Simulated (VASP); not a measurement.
# Fe3Pb (Fm-3m) in VASP: notebook

Fe3Pb is run at these levels: r2SCAN, PBE; tasks: single point, relaxation of cell and atoms.

All numbers are computed with VASP 6.6.1; they aren't measurements. Logs are shortened: lines on timing, memory, paths and dates and some standing lists are left out, and cuts for length are marked.

## Step 1: The cell of the first run

The structure is cubic, space group Fm-3m (No. 225). The conventional cell has a = 6.145 Å, b = 6.145 Å, c = 6.145 Å, α = 90.00°, β = 90.00°, γ = 90.00°. Fe (site symmetry -43m) has 10 Fe at 2.66 to 3.07 Å and 4 Pb at 2.66 Å within 3.5 Å. Within 3.5 Å of Fe (site symmetry m-3m) lie 8 Fe at 2.66 Å and 6 Pb at 3.07 Å. Within 3.5 Å of Pb (site symmetry m-3m) lie 14 Fe at 2.66 to 3.07 Å.

## Step 2: Single point, r2SCAN

File POSCAR:

```
Fe3Pb
1.0
    0.0000000000      3.0723652442      3.0723652442
    3.0723652442      0.0000000000      3.0723652442
    3.0723652442      3.0723652442      0.0000000000
Fe Pb
3 1
Direct
    0.2500000000      0.2500000000      0.2500000000
    0.7500000000      0.7500000000      0.7500000000
    0.5000000000      0.5000000000      0.5000000000
    0.0000000000      0.0000000000      0.0000000000
```

File INCAR.step1:

```
PREC     = Accurate       # precision mode
ENCUT    = 520            # plane-wave cutoff, eV
ISMEAR   = 0              # smearing method
SIGMA    = 0.1            # smearing width, eV
LREAL    = F              # projectors in reciprocal space
LASPH    = T              # aspherical terms in the spheres
NELM     = 80             # most SCF steps
NBANDS   = 27             # bands
GGA      = PE             # functional
ALGO     = Normal         # electronic algorithm
EDIFF    = 1E-4           # SCF threshold, eV
LWAVE    = T              # write WAVECAR
LCHARG   = F              # write CHGCAR
```

File INCAR.step2:

```
PREC     = Accurate       # precision mode
ENCUT    = 520            # plane-wave cutoff, eV
EDIFF    = 1E-6           # SCF threshold, eV
ISMEAR   = 0              # smearing method
SIGMA    = 0.1            # smearing width, eV
LREAL    = F              # projectors in reciprocal space
LASPH    = T              # aspherical terms in the spheres
NELM     = 80             # most SCF steps
ALGO     = Normal         # electronic algorithm
ISIF     = 2              # what is computed and relaxed
LWAVE    = F              # write WAVECAR
LCHARG   = T              # write CHGCAR
METAGGA  = R2SCAN         # meta-GGA
LMIXTAU  = T            
LELF     = T              # ELF
LVHAR    = T            
NBANDS   = 27             # bands
ISTART   = 1
```

File KPOINTS:

```
regular mesh
0
Gamma
  12 12 12
```

Potentials or basis: VASP PAW PBE potentials, release 64 (Fe, Pb_d).

On the command line:

```
$ cat potpaw_PBE.64/Fe/POTCAR potpaw_PBE.64/Pb_d/POTCAR > POTCAR
$ cp INCAR.step1 INCAR
$ mpirun -np 1 vasp_std > vasp.out
$ cp INCAR.step2 INCAR
$ mpirun -np 1 vasp_std > vasp.out
```

OUTCAR:

```text
PREC = Accurate
   ENCUT = 520
   EDIFF = 1E-6
   ISMEAR = 0
   LREAL = F
   LASPH = T
   NELM = 80
   ISIF = 2
   METAGGA = R2SCAN
   ISTART = 1

 ion  position               nearest neighbor table
   1  0.250  0.250  0.250-   4 2.66   4 2.66   4 2.66   3 2.66   3 2.66   3 2.66   4 2.66   3 2.66
                             2 3.07   2 3.07   2 3.07   2 3.07   2 3.07   2 3.07
   2  0.750  0.750  0.750-   3 2.66   3 2.66   3 2.66   4 2.66   4 2.66   4 2.66   4 2.66   3 2.66
                             1 3.07   1 3.07   1 3.07   1 3.07   1 3.07   1 3.07
   3  0.500  0.500  0.500-   1 2.66   1 2.66   1 2.66   2 2.66   2 2.66   2 2.66   2 2.66   1 2.66
                             4 3.07   4 3.07   4 3.07   4 3.07   4 3.07   4 3.07
   4  0.000  0.000  0.000-   2 2.66   2 2.66   2 2.66   1 2.66   1 2.66   1 2.66   2 2.66   1 2.66
                             3 3.07   3 3.07   3 3.07   3 3.07   3 3.07   3 3.07

  LATTYP: Found a face centered cubic cell.
 ALAT       =     6.1447304884

  Lattice vectors:

 A1 = (   0.0000000000,   3.0723652442,   3.0723652442)
 A2 = (   3.0723652442,   0.0000000000,   3.0723652442)
 A3 = (   3.0723652442,   3.0723652442,   0.0000000000)

Analysis of symmetry for initial positions (statically):
=====================================================================
 Subroutine PRICEL returns:
 Original cell was already a primitive cell.

 Routine SETGRP: Setting up the symmetry group for a
 face centered cubic supercell.

 Subroutine GETGRP returns: Found 48 space group operations
 (whereof 48 operations were pure point group operations)
 out of a pool of 48 trial point group operations.

The static configuration has the point symmetry O_h .

Analysis of symmetry for dynamics (positions and initial velocities):
=====================================================================
 Subroutine PRICEL returns:
 Original cell was already a primitive cell.

 Routine SETGRP: Setting up the symmetry group for a
 face centered cubic supercell.

 Subroutine GETGRP returns: Found 48 space group operations
 (whereof 48 operations were pure point group operations)
 out of a pool of 48 trial point group operations.

The dynamic configuration has the point symmetry O_h .

 Subroutine INISYM returns: Found 48 space group operations
 (whereof 48 operations are pure point group operations),
 and found     1 'primitive' translations

----------------------------------------------------------------------------------------

[... 97 lines left out ...]
   LREAL  =      F    real-space projection
   EDIFFG = 0.1E-04   stopping-criterion for IOM
   NSW    =      0    number of steps for IOM
   IBRION =     -1    ionic relax: 0-MD 1-quasi-New 2-CG
   NFREE  =      0    steps in history (QN), initial steepest desc. (CG)
   ISIF   =      2    stress and relaxation
   ISYM   =      2    0-nonsym 1-usesym 2-fastsym
   POTIM  = 0.5000    time-step for ionic-motion
   TEBEG  =    0.0;   TEEND  =   0.0 temperature during run
   PSTRESS=    0.0 pullay stress
   NELECT =      38.0000    total number of electrons
   NUPDOWN=      -1.0000    fix difference up-down
   EMIN   =  10.00;   EMAX   =-10.00  energy-range for DOS
   EFERMI =   0.00;   METHOD = LEGACY
   ISMEAR =     0;   SIGMA  =   0.10  broadening in eV -4-tet -1-fermi 0-gaus
   EFERMI_NEDOS =   21; number of points for ismear=-14 and -15
   IALGO  =     38    algorithm
   IMIX   =      4    mixing-type and parameters
     AMIX     =   0.40;   BMIX     =  1.00
     AMIX_MAG =   1.60;   BMIX_MAG =  1.00
  volume/ion in A,a.u.               =      14.50        97.86
  Fermi-wavevector in a.u.,A,eV,Ry     =   1.421848  2.686903 27.506244  2.021652
  Thomas-Fermi vector in A             =   2.542614
   LORBIT       =      0    0 simple, 1 ext, 2 COOP (PROOUT), +10 PAW based schemes
   METAGGA = R2SCAN    functional components
   LHFCALC =     F    Hartree Fock is set to
   AEXX    =    0.0000 exact exchange contribution
   IVDW    =     0    specifies the selected vdW correction
   LEPSILON=     F    determine dielectric tensor
   LRPA    =     F    only Hartree local field effects (RPA)
 non-spin polarized calculation
 Gauss-broadening in eV      SIGMA  =   0.10
  energy-cutoff  :      520.00
  volume of cell :       58.00
 maximum number of plane-waves:      1588
   NGX = 17   NGY = 17   NGZ = 17

 number of electron      38.0000014 magnetization

 Free energy of the ion-electron system (eV)
  ---------------------------------------------------
  ext. energy  EPLUGINS =         0.00000000
  ---------------------------------------------------
  free energy    TOTEN  =       -94.13133214 eV

  energy without entropy =      -94.11892308  energy(sigma->0) =      -94.12512761

 E-fermi :   7.3678     XC(G=0): -13.5224

 val. band max:        7.3065299992   @ k =   0.1667   0.1667   0.0000
 cond. band min:       7.4141706929   @ k =  -0.4167   0.5000   0.0833
 fundamental gap:      0.1076406937
 Fermi energy:         7.3677511506

 k-point     1 :       0.0000    0.0000    0.0000
  band No.  band energies     occupation
      1     -10.0687      2.00000
      2     -10.0687      2.00000
      3     -10.0687      2.00000
      4      -9.9623      2.00000
      5      -9.9623      2.00000
      6      -4.5201      2.00000
[... 709 lines left out ...]
     26      13.6169      0.00000
     27      13.9993      0.00000

 [... further k-points ...]

------------------------ aborting loop because EDIFF is reached ----------------------------------------

  FORCE on cell =-STRESS in cart. coord.  units (eV):
  Direction    XX          YY          ZZ          XY          YZ          ZX
  --------------------------------------------------------------------------------------
  -------------------------------------------------------------------------------------
  Total       -5.6442695     -5.6442695     -5.6442695     -0.0000000      0.0000000      0.0000000
  in kB     -155.9085026   -155.9085026   -155.9085026     -0.0000000      0.0000000      0.0000000
  external PRESSURE =    -155.9085026 kB  Pullay stress =       0.0000000 kB

 VOLUME and BASIS-vectors are now :
 -----------------------------------------------------------------------------
  energy-cutoff  :      520.00
  volume of cell :       58.00
      direct lattice vectors                 reciprocal lattice vectors
     0.000000000  3.072365244  3.072365244    -0.162741068  0.162741068  0.162741068
     3.072365244  0.000000000  3.072365244     0.162741068 -0.162741068  0.162741068
     3.072365244  3.072365244  0.000000000     0.162741068  0.162741068 -0.162741068

 POSITION                                       TOTAL-FORCE (eV/Angst)
 -----------------------------------------------------------------------------------
      1.53618      1.53618      1.53618        -0.000000     -0.000000     -0.000000
      4.60855      4.60855      4.60855         0.000000      0.000000      0.000000
      3.07237      3.07237      3.07237         0.000000      0.000000      0.000000
      0.00000      0.00000      0.00000         0.000000      0.000000      0.000000
 -----------------------------------------------------------------------------------
    total drift:                                0.000000     -0.000000      0.000000

  FREE ENERGIE OF THE ION-ELECTRON SYSTEM (eV)
  ---------------------------------------------------
  free  energy   TOTEN  =       -94.1313321364 eV

  energy  without entropy=      -94.1189230813  energy(sigma->0) =      -94.12512761
```

OSZICAR.step1:

```text
N       E                     dE             d eps       ncg     rms          rms(c)
DAV:   1     0.348342556812E+03    0.34834E+03   -0.16982E+04  3888   0.183E+03
DAV:   2    -0.168767884485E+01   -0.35003E+03   -0.33900E+03  3888   0.413E+02
DAV:   3    -0.272770180687E+02   -0.25589E+02   -0.24354E+02  4105   0.147E+02
DAV:   4    -0.280961069000E+02   -0.81909E+00   -0.81272E+00  4662   0.283E+01
DAV:   5    -0.281244204881E+02   -0.28314E-01   -0.28301E-01  5533   0.450E+00    0.156E+01
DAV:   6    -0.270125971399E+02    0.11118E+01   -0.39257E+01  4751   0.743E+01    0.160E+01
DAV:   7    -0.320906095601E+02   -0.50780E+01   -0.64943E+01  5212   0.809E+01    0.319E+01
DAV:   8    -0.249618861571E+02    0.71287E+01   -0.64651E+00  4534   0.534E+01    0.670E+00
DAV:   9    -0.249203645445E+02    0.41522E-01   -0.24861E+00  5082   0.126E+01    0.616E+00
DAV:  10    -0.248780340448E+02    0.42330E-01   -0.17094E+00  4792   0.899E+00    0.372E+00
DAV:  11    -0.248286068634E+02    0.49427E-01   -0.89790E-02  5135   0.284E+00    0.132E+00
DAV:  12    -0.248208694744E+02    0.77374E-02   -0.76001E-03  6310   0.105E+00    0.410E-01
DAV:  13    -0.248209864565E+02   -0.11698E-03   -0.12965E-03  4631   0.369E-01    0.170E-01
DAV:  14    -0.248213659559E+02   -0.37950E-03   -0.65356E-04  2799   0.255E-01    0.355E-01
DAV:  15    -0.248211608109E+02    0.20514E-03   -0.36113E-04  2169   0.198E-01    0.121E-01
DAV:  16    -0.248211464743E+02    0.14337E-04   -0.26416E-05  2131   0.548E-02
   1 F= -.24821146E+02 E0= -.24777580E+02  d E =-.871330E-01
```

Run time: 2.8 min. Hardware: 1 thread of Intel Xeon 6975P-C (Granite Rapids), shared host; peak memory 0.26 GiB.

Results:

- Free energy: -94.1313 eV
- Pressure: -15.6 GPa

Caveat: the cell stands under tension; the PAW data sets were made with another functional, which shifts forces and pressure a little; spin-orbit coupling is left out, which moves the levels of the heavy elements; the run has no spin polarisation. Spin polarisation is off, so any magnetic state and its effect on volume and gap are missing.

## Step 3: Relaxation of cell and atoms, PBE

File INCAR:

```
  ALGO = Fast
  EDIFF = 1E-6
  EDIFFG = -0.01
  ENCUT = 600
  GGA = PE
  IBRION = 2
  ISIF = 3
  ISMEAR = 0
  LASPH = True
  LCHARG = False
  LREAL = False
  LWAVE = False
  NELM = 80
  NSW = 80
  PREC = Accurate
  SIGMA = 0.1
```

File KPOINTS:

```
k-points
0
Gamma
  12 12 12
```

POSCAR is that of step 2.

Potentials or basis: VASP PAW PBE potentials, release 64 (Fe, Pb_d).

On the command line:

```
$ cat potpaw_PBE.64/Fe/POTCAR potpaw_PBE.64/Pb_d/POTCAR > POTCAR
$ mpirun -np 1 vasp_std > vasp.out
```

OUTCAR:

```text
EDIFF = 1E-6
   EDIFFG = -0.01
   ENCUT = 600
   GGA = PE
   IBRION = 2
   ISIF = 3
   ISMEAR = 0
   LASPH = True
   LREAL = False
   NELM = 80
   NSW = 80
   PREC = Accurate

 ion  position               nearest neighbor table
   1  0.250  0.250  0.250-   4 2.66   4 2.66   4 2.66   3 2.66   3 2.66   3 2.66   4 2.66   3 2.66
                             2 3.07   2 3.07   2 3.07   2 3.07   2 3.07   2 3.07
   2  0.750  0.750  0.750-   3 2.66   3 2.66   3 2.66   4 2.66   4 2.66   4 2.66   4 2.66   3 2.66
                             1 3.07   1 3.07   1 3.07   1 3.07   1 3.07   1 3.07
   3  0.500  0.500  0.500-   1 2.66   1 2.66   1 2.66   2 2.66   2 2.66   2 2.66   2 2.66   1 2.66
                             4 3.07   4 3.07   4 3.07   4 3.07   4 3.07   4 3.07
   4  0.000  0.000  0.000-   2 2.66   2 2.66   2 2.66   1 2.66   1 2.66   1 2.66   2 2.66   1 2.66
                             3 3.07   3 3.07   3 3.07   3 3.07   3 3.07   3 3.07

  LATTYP: Found a face centered cubic cell.
 ALAT       =     6.1447304884

  Lattice vectors:

 A1 = (   0.0000000000,   3.0723652442,   3.0723652442)
 A2 = (   3.0723652442,   0.0000000000,   3.0723652442)
 A3 = (   3.0723652442,   3.0723652442,   0.0000000000)

Analysis of symmetry for initial positions (statically):
=====================================================================
 Subroutine PRICEL returns:
 Original cell was already a primitive cell.

 Routine SETGRP: Setting up the symmetry group for a
 face centered cubic supercell.

 Subroutine GETGRP returns: Found 48 space group operations
 (whereof 48 operations were pure point group operations)
 out of a pool of 48 trial point group operations.

The static configuration has the point symmetry O_h .

Analysis of symmetry for dynamics (positions and initial velocities):
=====================================================================
 Subroutine PRICEL returns:
 Original cell was already a primitive cell.

 Routine SETGRP: Setting up the symmetry group for a
 face centered cubic supercell.

 Subroutine GETGRP returns: Found 48 space group operations
 (whereof 48 operations were pure point group operations)
 out of a pool of 48 trial point group operations.
[... 136 lines left out ...]
 conjugate gradient relaxation of ions
 non-spin polarized calculation
 RMM-DIIS sequential band-by-band and
 Gauss-broadening in eV      SIGMA  =   0.10
  energy-cutoff  :      600.00
  volume of cell :       58.00
 maximum number of plane-waves:      1964
   NGX = 17   NGY = 17   NGZ = 17

--------------------------------------- Ionic step        1  -------------------------------------------

 number of electron      38.0000000 magnetization

 Free energy of the ion-electron system (eV)
  ---------------------------------------------------
  ext. energy  EPLUGINS =         0.00000000
  ---------------------------------------------------
  free energy    TOTEN  =       -24.82046241 eV

  energy without entropy =      -24.73282888  energy(sigma->0) =      -24.77664565

------------------------ aborting loop because EDIFF is reached ----------------------------------------

  FORCE on cell =-STRESS in cart. coord.  units (eV):
  Direction    XX          YY          ZZ          XY          YZ          ZX
  --------------------------------------------------------------------------------------
  -------------------------------------------------------------------------------------
  Total       -3.8421840     -3.8421840     -3.8421840     -0.0000000      0.0000000     -0.0000000
  in kB     -106.1305012   -106.1305012   -106.1305012     -0.0000000      0.0000000     -0.0000000
  external PRESSURE =    -106.1305012 kB  Pullay stress =       0.0000000 kB
[... 101 lines left out ...]
--------------------------------------- Ionic step        4  -------------------------------------------

 number of electron      38.0000005 magnetization

 Free energy of the ion-electron system (eV)
  ---------------------------------------------------
  ext. energy  EPLUGINS =         0.00000000
  ---------------------------------------------------
  free energy    TOTEN  =       -24.96085313 eV

  energy without entropy =      -24.88050364  energy(sigma->0) =      -24.92067839

 E-fermi :   8.3342     XC(G=0): -12.8685

 val. band max:        8.3325981350   @ k =   0.5000   0.3333   0.0000
 cond. band min:       8.3344522193   @ k =  -0.2500   0.0833   0.0000
 fundamental gap:      0.0018540843
 Fermi energy:         8.3342418318

 k-point     1 :       0.0000    0.0000    0.0000
  band No.  band energies     occupation
      1      -8.6713      2.00000
      2      -8.6713      2.00000
      3      -8.6713      2.00000
      4      -8.5629      2.00000
      5      -8.5629      2.00000
      6      -3.5521      2.00000
[... 613 lines left out ...]
     22       8.6438      0.00001
     23      10.1278      0.00000

 [... further k-points ...]

------------------------ aborting loop because EDIFF is reached ----------------------------------------

  FORCE on cell =-STRESS in cart. coord.  units (eV):
  Direction    XX          YY          ZZ          XY          YZ          ZX
  --------------------------------------------------------------------------------------
  -------------------------------------------------------------------------------------
  Total        0.0037253      0.0037253      0.0037253     -0.0000000     -0.0000000      0.0000000
  in kB        0.1104621      0.1104621      0.1104621     -0.0000000     -0.0000000      0.0000000
  external PRESSURE =       0.1104621 kB  Pullay stress =       0.0000000 kB
[... 19 lines left out ...]
  FREE ENERGIE OF THE ION-ELECTRON SYSTEM (eV)
  ---------------------------------------------------
  free  energy   TOTEN  =       -24.9608531307 eV

  energy  without entropy=      -24.8805036424  energy(sigma->0) =      -24.92067839

 reached required accuracy - stopping structural energy minimisation
```

CONTCAR:

```text
Fe3Pb
   1.00000000000000
     0.0000000000000000    3.0006063571250605    3.0006063571250605
     3.0006063571250605   -0.0000000000000000    3.0006063571250605
     3.0006063571250605    3.0006063571250605   -0.0000000000000000
  Fe              Pb
     3     1
Direct
     0.2500000000000000    0.2500000000000000    0.2500000000000000
     0.7500000000000000    0.7500000000000000    0.7500000000000000
     0.5000000000000000    0.5000000000000000    0.5000000000000000
     1.0000000000000000    1.0000000000000000    0.0000000000000000

  0.00000000E+00  0.00000000E+00  0.00000000E+00
  0.00000000E+00  0.00000000E+00  0.00000000E+00
  0.00000000E+00  0.00000000E+00  0.00000000E+00
  0.00000000E+00  0.00000000E+00  0.00000000E+00
```

Run time: 6 min. Hardware: 1 thread of Intel Xeon 6975P-C (Granite Rapids), shared host; peak memory 0.31 GiB.

Results:

```yaml
Free_energy: -24.9609 eV
Relaxed_volume: 13.51 Å³/atom
Relaxed_cell: a = 4.243 Å, b = 4.243 Å, c = 4.243 Å, α = 60.00°, β = 60.00°, γ = 60.00°
Space_group_after_relaxing_to_0.1_Å: Fm-3m (No. 225)
Energy_gained_by_relaxing: 35.1 meV/atom
Ionic_steps: 4
Pressure_after_relaxing: 0.0 GPa
Band_gap_on_the_k_mesh: zero (bands 19 and 20 overlap by 0.21 eV)
```

Step by step:
| step | energy change (eV) | largest force (eV/Å) | pressure (GPa) | volume (Å³) |
| --- | --- | --- | --- | --- |
| 1 | 0.0000 | 0.0000 | -10.61 | 58.00 |
| 2 | 0.0280 | 0.0000 | 15.43 | 50.31 |
| 3 | -0.1404 | 0.0000 | -0.14 | 54.11 |
| 4 | -0.1404 | 0.0000 | 0.01 | 54.03 |

Final structure:
```yaml
crystal:
  lattice:
    - [0.00000, 3.00061, 3.00061]
    - [3.00061, 0.00000, 3.00061]
    - [3.00061, 3.00061, 0.00000]
  atoms:
    - { symbol: Fe, position: [0.25000, 0.25000, 0.25000] }
    - { symbol: Fe, position: [0.75000, 0.75000, 0.75000] }
    - { symbol: Fe, position: [0.50000, 0.50000, 0.50000] }
    - { symbol: Pb, position: [0.00000, 0.00000, 0.00000] }
```

Caveat: spin-orbit coupling is left out, which moves the levels of the heavy elements; the run has no spin polarisation. Spin polarisation is off, so any magnetic state and its effect on volume and gap are missing.
